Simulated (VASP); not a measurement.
Ga2SbP:

```
P Ga Sb
1.0
     4.09262    0.00000    0.00000
     0.00000    4.09262    0.00000
     0.00000    0.00000    5.80349
P Ga Sb
1 2 1
Direct
  0.00000 0.00000 0.00000
  0.00000 0.50000 0.77597
  0.50000 0.00000 0.22403
  0.50000 0.50000 0.50000
```

Base run:

```yaml
Program: VASP 6.6.1
Functional: PBE
Potentials_or_basis: VASP PAW PBE potentials, release 64 (P, Ga_d, Sb)
Cutoff: 500 eV
k_mesh: 4 × 4 × 4
Occupations: methfessel-paxton, width 0.05 eV
Spin: no spin polarisation
```

Its results: band gap on the k mesh 0.13 eV; pressure 2.3 GPa; largest force 0.062 eV/Å.

After a change of settings the same cell gave: band gap on the k mesh 0.80 eV; pressure 2.4 GPa; largest force 0.083 eV/Å. Which change was it?
A. occupations from methfessel-paxton, width 0.05 eV to gaussian, width 0.01 eV
B. occupations from methfessel-paxton, width 0.05 eV to fermi-dirac, width 0.02 eV; further incar settings from ALGO = Normal; EDIFF = 1e-06; NBANDS = 26 to ALGO = Normal; EDIFF = 1e-06; NBANDS = 26; ISYM = 0
C. k mesh from 4 × 4 × 4, through Γ to 4 × 4 × 4, shifted; occupations from methfessel-paxton, width 0.05 eV to fermi-dirac, width 0.02 eV

C.

Caveats: semilocal functionals underestimate gaps, and a narrow one can read as zero; spin-orbit coupling is left out, which moves the levels of the heavy elements; a shifted mesh leaves out Γ, where band edges can lie (at least some runs).

Timing: 5 timed runs behind this (PBE single point; inputs of 4 atoms) took 12 s to 1.7 min of wall time each (median 40 s), on one MPI rank of Intel Xeon (Emerald Rapids) or Intel Xeon 8481C. Launch command: `mpirun -np 1 vasp_std > vasp.out`. The hosts were shared with other jobs, which can slow a run.
